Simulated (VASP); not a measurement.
# Li (Fmm2) in VASP: single point with LDA

Aim: the single point of Li with LDA.

Everything below comes from runs of VASP 6.6.1. Logs are shortened: lines on timing, memory, paths and dates and some standing lists are left out, and cuts for length are marked.

## Step 1: The cell of the first run

Symmetry: Fmm2, No. 42, orthorhombic system. The conventional cell has a = 4.949 Å, b = 8.572 Å, c = 11.555 Å, α = 90.00°, β = 90.00°, γ = 90.00°. Li (site symmetry mm2) has 2 Li at 2.03 Å within 2.7 Å. Li (site symmetry m) has 13 Li at 2.86 to 3.80 Å within 3.9 Å. Li (site symmetry mm2) has 15 Li at 2.89 to 3.80 Å within 3.9 Å. Within 2.7 Å of Li (site symmetry m) lie 1 Li at 2.03 Å.

## Step 2: Single point, LDA

File INCAR:

```
SYSTEM = Li
  ALGO = Normal
  EDIFF = 1E-6
  ENCUT = 750
  GGA = CA
  GGA_COMPAT = .FALSE.
  ISIF = 2
  ISMEAR = 1
  ISYM = 0
  LASPH = .TRUE.
  LCHARG = .FALSE.
  LREAL = .FALSE.
  LWAVE = .FALSE.
  NBANDS = 18
  NELM = 120
  PREC = Accurate
  SIGMA = 0.02
```

File KPOINTS:

```
k-points
0
G
  4 4 3
  0 0 0
```

File POSCAR:

```
Li
1.0
    4.9488700000      0.0000000000      0.0000000000
   -2.4744300000      4.2858400000      0.0000000000
    1.2372200000      2.1429200000      5.7776800000
Li
6
Direct
    0.0000000000      0.0000000000      0.0000000000
    0.5416666667      0.2083333333      0.2500000000
    0.2083333333      0.5416666667      0.2500000000
   -0.2500000000     -0.2500000000      0.5000000000
    0.2916666667     -0.0416666667      0.7500000000
   -0.0416666667      0.2916666667      0.7500000000
```

Potentials or basis: VASP PAW LDA potentials, release 64 (Li_sv).

Command:

```bash
$ cat potpaw_LDA.64/Li_sv/POTCAR > POTCAR
$ mpirun -np 1 vasp_std > vasp.out
```

OUTCAR:

```text
SYSTEM = Li
   EDIFF = 1E-6
   ENCUT = 750
   GGA = CA
   ISIF = 2
   ISMEAR = 1
   ISYM = 0
   LASPH = .TRUE.
   LREAL = .FALSE.
   NELM = 120
   PREC = Accurate

 ion  position               nearest neighbor table
   1  0.000  0.000  0.000-   5 2.03   6 2.03
   2  0.542  0.208  0.250-
   3  0.208  0.542  0.250-
   4  0.750  0.750  0.500-
   5  0.292  0.958  0.750-   1 2.03
   6  0.958  0.292  0.750-   1 2.03

IMPORTANT INFORMATION: All symmetrisations will be switched off!
NOSYMM: (Re-)initialisation of all symmetry stuff for point group C_1.

----------------------------------------------------------------------------------------

                                     Primitive cell

  volume of cell :     122.5450

  direct lattice vectors                    reciprocal lattice vectors
     4.948870000  0.000000000  0.000000000     0.202066330  0.116663009 -0.086539926
    -2.474430000  4.285840000  0.000000000     0.000000000  0.233326489 -0.086539926
     1.237220000  2.142920000  5.777680000     0.000000000  0.000000000  0.173079852

  length of vectors
     4.948870000  4.948861317  6.285253029     0.248857827  0.248858211  0.173079852

  position of ions in fractional coordinates (direct lattice)
     0.000000000  0.000000000  0.000000000
     0.541666667  0.208333333  0.250000000
     0.208333333  0.541666667  0.250000000
     0.750000000  0.750000000  0.500000000
     0.291666667  0.958333333  0.750000000
     0.958333333  0.291666667  0.750000000

  ion indices of the primitive-cell ions
   primitive index   ion index
                 1           1
                 2           2
                 3           3
                 4           4
                 5           5
                 6           6

----------------------------------------------------------------------------------------

 KPOINTS: k-points

Automatic generation of k-mesh.
 Grid dimensions read from file:
 generate k-points for:    4    4    3

 Generating k-lattice:

  Cartesian coordinates                     Fractional coordinates (reciprocal lattice)
     0.050516583  0.029165752 -0.021634982     0.250000000  0.000000000  0.000000000
     0.000000000  0.058331622 -0.021634982     0.000000000  0.250000000 -0.000000000
     0.000000000  0.000000000  0.057693284     0.000000000  0.000000000  0.333333333

  Length of vectors
     0.062214457  0.062214553  0.057693284

  Shift w.r.t. Gamma in fractional coordinates (k-lattice)
     0.000000000  0.000000000  0.000000000

 -----------------------------------------------------------------------------
|                                                                             |
|           W    W    AA    RRRRR   N    N  II  N    N   GGGG   !!!           |
|           W    W   A  A   R    R  NN   N  II  NN   N  G    G  !!!           |
|           W    W  A    A  R    R  N N  N  II  N N  N  G       !!!           |
|           W WW W  AAAAAA  RRRRR   N  N N  II  N  N N  G  GGG   !            |
|           WW  WW  A    A  R   R   N   NN  II  N   NN  G    G                |
|           W    W  A    A  R    R  N    N  II  N    N   GGGG   !!!           |
|                                                                             |
|     Your reciprocal lattice and k-lattice belong to different lattice       |
|     classes:                                                                |
|                                                                             |
|        The reciprocal lattice is body-centered orthorhombic,                |
|        whereas your k-lattice is base-centered monoclinic.                  |
|                                                                             |
|     Results are often still useful ...                                      |
|                                                                             |
 -----------------------------------------------------------------------------

 WARNING: IBZKPT: internal override: KBLOWUP is changed to .FALSE.
      ... skipping the blow-up phase ...

 Subroutine IBZKPT returns following result:
 ===========================================

 Found     26 irreducible k-points:

 Following reciprocal coordinates:
            Coordinates               Weight
  0.000000  0.000000  0.000000      1.000000
  0.250000 -0.000000  0.000000      2.000000
  0.500000 -0.000000  0.000000      1.000000
  0.000000  0.250000  0.000000      2.000000
  0.250000  0.250000  0.000000      2.000000
  0.500000  0.250000  0.000000      2.000000
[... 16 lines left out ...]
  0.000000 -0.250000  0.333333      2.000000
  0.250000 -0.250000  0.333333      2.000000
 [... further k-points ...]
   k-points           NKPTS =     26   k-points in BZ     NKDIM =     26   number of bands    NBANDS=     18
   number of dos      NEDOS =    301   number of ions     NIONS =      6
   total plane-waves  NPLWV = 129024
   dimension x,y,z NGX =    48 NGY =   48 NGZ =   56
   dimension x,y,z NGXF=    96 NGYF=   96 NGZF=  112
   ions per type =               6
   NGX,Y,Z   is equivalent  to a cutoff of  16.12, 16.12, 14.81 a.u.
   NGXF,Y,Z  is equivalent  to a cutoff of  32.25, 32.25, 29.62 a.u.
 SYSTEM =  Li
   PREC   = accura    normal or accurate (medium, high low for compatibility)
   ISTART =      0    job   : 0-new  1-cont  2-samecut
   ICHARG =      2    charge: 1-file 2-atom 10-const
   ISPIN  =      1    spin polarized calculation?
   LNONCOLLINEAR =      F non collinear calculations
   LSORBIT =      F    spin-orbit coupling
   LASPH  =      T    aspherical Exc in radial PAW
   ENCUT  =  750.0 eV  55.12 Ry    7.42 a.u.  11.05 11.05 14.03*2*pi/ulx,y,z
   NELM   =    120;   NELMIN=  2; NELMDL= -5     # of ELM steps
   EDIFF  = 0.1E-05   stopping-criterion for ELM
   LREAL  =      F    real-space projection
   EDIFFG = 0.1E-04   stopping-criterion for IOM
   NSW    =      0    number of steps for IOM
   IBRION =     -1    ionic relax: 0-MD 1-quasi-New 2-CG
   NFREE  =      0    steps in history (QN), initial steepest desc. (CG)
   ISIF   =      2    stress and relaxation
   ISYM   =      0    0-nonsym 1-usesym 2-fastsym
   POTIM  = 0.5000    time-step for ionic-motion
   TEBEG  =    0.0;   TEEND  =   0.0 temperature during run
   PSTRESS=    0.0 pullay stress
   NELECT =      18.0000    total number of electrons
   NUPDOWN=      -1.0000    fix difference up-down
   EMIN   =  10.00;   EMAX   =-10.00  energy-range for DOS
   EFERMI =   0.00;   METHOD = LEGACY
   ISMEAR =     1;   SIGMA  =   0.02  broadening in eV -4-tet -1-fermi 0-gaus
   EFERMI_NEDOS =   21; number of points for ismear=-14 and -15
   IALGO  =     38    algorithm
   IMIX   =      4    mixing-type and parameters
     AMIX     =   0.40;   BMIX     =  1.00
     AMIX_MAG =   1.60;   BMIX_MAG =  1.00
  volume/ion in A,a.u.               =      20.42       137.83
  Fermi-wavevector in a.u.,A,eV,Ry     =   0.863775  1.632298 10.151400  0.746107
  Thomas-Fermi vector in A             =   1.981774
   LORBIT       =      0    0 simple, 1 ext, 2 COOP (PROOUT), +10 PAW based schemes
   GGA     = CA    functional components
   LHFCALC =     F    Hartree Fock is set to
   AEXX    =    0.0000 exact exchange contribution
   IVDW    =     0    specifies the selected vdW correction
   LEPSILON=     F    determine dielectric tensor
   LRPA    =     F    only Hartree local field effects (RPA)
 non-spin polarized calculation
 Methfessel and Paxton  Order N= 1 SIGMA  =   0.02
  energy-cutoff  :      750.00
  volume of cell :      122.54
 maximum number of plane-waves:      5738
 NGX is ok and might be reduce to    48

 number of electron      17.9999979 magnetization

 Free energy of the ion-electron system (eV)
  ---------------------------------------------------
  ext. energy  EPLUGINS =         0.00000000
  ---------------------------------------------------
  free energy    TOTEN  =       -10.89376227 eV

  energy without entropy =      -10.89364895  energy(sigma->0) =      -10.89372450

 E-fermi :   0.5088     XC(G=0):  -7.1030

 val. band max:        0.4962918520   @ k =   0.2500   0.5000   0.0000
 cond. band min:       0.5183833380   @ k =  -0.2500   0.2500  -0.0000
 fundamental gap:      0.0220914861
 Fermi energy:         0.5088253213

 k-point     1 :       0.0000    0.0000    0.0000
  band No.  band energies     occupation
      1     -45.9601      2.00000
      2     -45.5452      2.00000
      3     -45.5346      2.00000
      4     -45.1021      2.00000
      5     -45.0812      2.00000
      6     -44.9972      2.00000
[... 10 lines left out ...]
     17       4.8612      0.00000
     18       6.1289      0.00000

 k-point     2 :       0.2500   -0.0000    0.0000
  band No.  band energies     occupation
      1     -45.9598      2.00000
      2     -45.5492      2.00000
      3     -45.5309      2.00000
      4     -45.0994      2.00000
      5     -45.0838      2.00000
      6     -44.9973      2.00000
[... 10 lines left out ...]
     17       6.1915      0.00000
     18       6.8221      0.00000

 k-point     3 :       0.5000   -0.0000    0.0000
  band No.  band energies     occupation
      1     -45.9595      2.00000
      2     -45.5520      2.00000
      3     -45.5283      2.00000
      4     -45.0951      2.00000
      5     -45.0881      2.00000
      6     -44.9974      2.00000
[... 10 lines left out ...]
     17       7.2367      0.00000
     18       8.3020      0.00000

 k-point     4 :       0.0000    0.2500    0.0000
  band No.  band energies     occupation
      1     -45.9598      2.00000
      2     -45.5492      2.00000
      3     -45.5308      2.00000
      4     -45.0994      2.00000
      5     -45.0838      2.00000
      6     -44.9973      2.00000
[... 375 lines left out ...]
      4     -45.0951      2.00000
      5     -45.0881      2.00000
      6     -44.9974      2.00000
[... 10 lines left out ...]
     17       6.2589      0.00000
     18       6.8908      0.00000

 k-point    23 :       0.0000   -0.2500    0.3333
  band No.  band energies     occupation
      1     -45.9598      2.00000
      2     -45.5492      2.00000
      3     -45.5309      2.00000
      4     -45.0994      2.00000
      5     -45.0838      2.00000
      6     -44.9973      2.00000
[... 10 lines left out ...]
     17       5.5891      0.00000
     18       6.3928      0.00000

 k-point    24 :       0.2500   -0.2500    0.3333
  band No.  band energies     occupation
      1     -45.9595      2.00000
      2     -45.5537      2.00000
      3     -45.5266      2.00000
      4     -45.0994      2.00000
      5     -45.0838      2.00000
      6     -44.9973      2.00000
[... 10 lines left out ...]
     17       6.2257      0.00000
     18       6.7173      0.00000

 [... further k-points ...]

------------------------ aborting loop because EDIFF is reached ----------------------------------------

  FORCE on cell =-STRESS in cart. coord.  units (eV):
  Direction    XX          YY          ZZ          XY          YZ          ZX
  --------------------------------------------------------------------------------------
  -------------------------------------------------------------------------------------
  Total        0.8358674     -0.8701644      0.3174658     -1.4775110      0.0972646      0.0561801
  in kB       10.9282964    -11.3767028      4.1506113    -19.3172738      1.2716562      0.7345103
  external PRESSURE =       1.2340683 kB  Pullay stress =       0.0000000 kB

 VOLUME and BASIS-vectors are now :
 -----------------------------------------------------------------------------
  energy-cutoff  :      750.00
  volume of cell :      122.54
      direct lattice vectors                 reciprocal lattice vectors
     4.948870000  0.000000000  0.000000000     0.202066330  0.116663009 -0.086539926
    -2.474430000  4.285840000  0.000000000     0.000000000  0.233326489 -0.086539926
     1.237220000  2.142920000  5.777680000     0.000000000  0.000000000  0.173079852

 POSITION                                       TOTAL-FORCE (eV/Angst)
 -----------------------------------------------------------------------------------
      0.00000      0.00000      0.00000        -0.018194     -0.031390      1.887758
      2.47444      1.42861      1.44442        -0.045439      0.020811     -0.164219
      0.00000      2.85723      1.44442         0.040883     -0.029039     -0.164298
      2.47444      4.28584      2.88884         0.006897      0.012026      0.304489
      0.00001      5.71445      4.33326         1.043498     -0.584102     -0.931893
      4.94887      2.85723      4.33326        -1.027645      0.611694     -0.931838
 -----------------------------------------------------------------------------------
    total drift:                                0.000211     -0.000229      0.001188

  FREE ENERGIE OF THE ION-ELECTRON SYSTEM (eV)
  ---------------------------------------------------
  free  energy   TOTEN  =       -10.8937622699 eV

  energy  without entropy=      -10.8936489545  energy(sigma->0) =      -10.89372450
```

It took 97 s on 1 thread of Intel Xeon (Emerald Rapids), shared host; peak memory 0.28 GiB.

Results:

| Property | Result |
| --- | --- |
| Free energy | -10.8938 eV |
| Pressure | 0.1 GPa |
| Largest force | 1.888 eV/Å |
| Band gap on the k mesh | zero (bands 9 and 10 overlap by 2.80 eV) |

Forces in eV/Å, atoms in the order of the input:
```
Li  -0.018 -0.031  1.888
Li  -0.045  0.021 -0.164
Li   0.041 -0.029 -0.164
Li   0.007  0.012  0.304
Li   1.043 -0.584 -0.932
Li  -1.028  0.612 -0.932
```

Caveat: the k points lie up to 0.39 Å⁻¹ apart, too coarse for converged energies and pressures of a metal; forces of over 1 eV/Å act on the atoms, so gaps and moduli don't describe the material at rest.

The gap in the log of VASP goes by the Fermi energy; the results here count the filled bands.